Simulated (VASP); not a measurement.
Wanted: the native input for a VASP 6.6.1 run.

```yaml
Task: single point
Functional: PBE
Potentials_or_basis: VASP PAW PBE potentials, release 64 (As, Au, Ge_d, Te)
Cutoff: 520 eV
k_mesh: 7 × 7 × 7
Occupations: fermi-dirac, width 0.1 eV
Spin: no spin polarisation
Hubbard_terms: Au d U = 1.37 eV
Dipole_correction: no
Further_INCAR_settings: ALGO = Normal; EDIFF = 1e-06; NBANDS = 40
```

The structure of GeTe4As2Au lies in POSCAR:

```
GeTe4As2Au
1.0
   -4.0119600000      4.0119600000      3.3932990000
    4.0119600000     -4.0119600000      3.3932990000
    4.0119600000      4.0119600000     -3.3932990000
As Au Ge Te
2 1 1 4
Direct
    0.5000000000      0.0000000000      0.5000000000
    0.0000000000      0.5000000000      0.5000000000
    0.5000000000      0.5000000000      0.0000000000
    0.0000000000      0.0000000000      0.0000000000
    0.4011300000      0.4011300000      0.3514800000
    0.5988700000      0.9503500000      0.0000000000
    0.0496500000      0.0496500000      0.6485200000
    0.9503500000      0.5988700000      0.0000000000
```

The input as run:

INCAR

```
SYSTEM = GeTe4As2Au
PREC     = Accurate       ! precision mode
ENCUT    = 520            ! plane-wave cutoff, eV
EDIFF    = 1E-6           ! SCF threshold, eV
ISMEAR   = -1             ! smearing method
SIGMA    = 0.1            ! smearing width, eV
LREAL    = .FALSE.        ! projectors in reciprocal space
LASPH    = .TRUE.         ! aspherical terms in the spheres
NELM     = 150            ! most SCF steps
ALGO     = Normal         ! electronic algorithm
ISIF     = 2              ! what is computed and relaxed
LWAVE    = .FALSE.        ! write WAVECAR
LCHARG   = .FALSE.        ! write CHGCAR
LMAXMIX  = 4              ! l up to which the mixer works
LDAU     = .TRUE.         ! DFT+U
LDAUTYPE = 2            
LDAUL    = -1 2 -1 -1     ! shell
LDAUU    = 0 1.37 0 0     ! U, eV
LDAUJ    = 0 0 0 0      
LDAUPRINT= 1            
GGA      = PE             ! functional
NBANDS   = 40             ! bands
```

KPOINTS

```
regular mesh
0
G
  7 7 7
  0 0 0
```

Potentials or basis: VASP PAW PBE potentials, release 64 (As, Au, Ge_d, Te).

Run with:

```console
$ cat potpaw_PBE.64/As/POTCAR potpaw_PBE.64/Au/POTCAR potpaw_PBE.64/Ge_d/POTCAR potpaw_PBE.64/Te/POTCAR > POTCAR
$ mpirun -np 1 vasp_std > vasp.out
```

Results of the run:

The pressure is 1.7 GPa and the largest force is 1.519 eV/Å. The band gap on the k mesh is zero (an odd number of electrons rules out a gap without spin polarisation).

Caveat: spin-orbit coupling is left out, which moves the levels of the heavy elements; an odd number of electrons without spin polarisation forces a metal; a magnetic or distorted state may lie lower; U without spin polarisation on a metal has little footing; the U is typed as a test and isn't derived for this compound.

It took 7.2 min on 1 thread of Intel Xeon 8481C, with other jobs on the host, peak memory 0.59 GiB.
